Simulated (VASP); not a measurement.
Te2Pt:

```
CELL_PARAMETERS angstrom
4.01800 0.00000 0.00000
-2.00900 3.47969 5.21200
0.00000 0.00000 10.42400
ATOMIC_POSITIONS crystal
Te 0.33333 0.66667 0.79167
Te 0.66667 0.33333 0.20833
Te 0.33333 0.66667 0.29167
Te 0.66667 0.33333 0.70833
Pt 0.00000 0.00000 0.00000
Pt 0.00000 0.00000 0.50000
```

Base run:

| Item | Value |
| --- | --- |
| Program | VASP 6.6.1 |
| Functional | PBEsol |
| Potentials or basis | VASP PAW PBE potentials, release 64 (Te, Pt) |
| Cutoff | 500 eV |
| k mesh | 6 × 6 × 6 |
| Occupations | gaussian, width 0.05 eV |
| Spin | collinear spin |
| Starting moments | [0.0, 0.0, 0.0, 0.0, 2.0, 2.0] μB |
| Fixed moment | 4 μB |
| Hubbard terms | Pt d U = 5.0 eV |

Its results: pressure 4.0 GPa; net moment 4.00 μB per cell; largest force 0.870 eV/Å.

Problem. The run is repeated on the same cell with these changes: fixed moment from 4 μB to none; moments at the start from [0.0, 0.0, 0.0, 0.0, 2.0, 2.0] to [0.0, 0.0, 0.0, 0.0, 4.0, 4.0]. What comes out?

Solution. Pressure 0.4 GPa; net moment 0.00 μB per cell; largest force 0.385 eV/Å.

Caveats: the PAW data sets were made with another functional, which shifts forces and pressure a little; the U is typed as a test and isn't derived for this compound; the cell stands under pressure (at least some runs); the total moment is fixed, so each spin has its own Fermi level (at least some runs).

Of two timed runs behind this (PBEsol+U single point; inputs of 6 atoms), the shorter took 7.1 min of wall time and the longer 9.4 min, on one MPI rank of AMD EPYC 9R45 (Zen 5) or Intel Xeon 6975P-C (Granite Rapids). Launch command: `mpirun -np 1 vasp_std > vasp.out`. The hosts were shared, so the times are rough.
